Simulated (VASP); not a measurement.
Ga: single point with PBE

Ga:

```
Ga
1.0
     2.71755    0.00000    0.00000
     0.00000    2.71755    0.00000
     0.00000    0.00000    2.71755
Ga
1
Direct
  0.00000 0.00000 0.00000
```

This isn't the form of Ga at room conditions, which is orthorhombic.

```yaml
Program: VASP 6.6.1
Task: single point
Functional: PBE
Potentials_or_basis: VASP PAW PBE potentials, release 64 (Ga_d)
Cutoff: 500 eV
k_mesh: 16 × 16 × 16
Occupations: fermi-dirac, width 0.08 eV
Spin: no spin polarisation
Dipole_correction: no
Further_INCAR_settings: ALGO = Normal; EDIFF = 1e-06; NBANDS = 12
```

* Pressure: 0.0 GPa
* Band gap on the k mesh: zero (an odd number of electrons rules out a gap without spin polarisation)

Levels at points of the mesh, in eV from the Fermi level:
| k point | band 4 | band 5 | band 6 | band 7 | band 8 | band 9 |
| --- | --- | --- | --- | --- | --- | --- |
| (0.00, 0.00, 0.00) | -14.61 | -14.61 | -10.56 | 8.93 | 8.93 | 8.93 |
| (0.50, 0.00, 0.00) | -14.75 | -14.60 | -6.21 | -4.10 | 12.35 | 12.35 |
| (0.50, 0.50, 0.00) | -14.73 | -14.48 | -1.67 | -0.67 | -0.67 | 4.21 |
| (0.50, 0.50, 0.50) | -14.47 | -14.47 | 2.61 | 2.61 | 2.61 | 3.74 |

Wall time 29 s on 1 thread of Intel(R) Xeon(R) Processor (Emerald Rapids), on a shared host, peak memory 0.15 GiB.
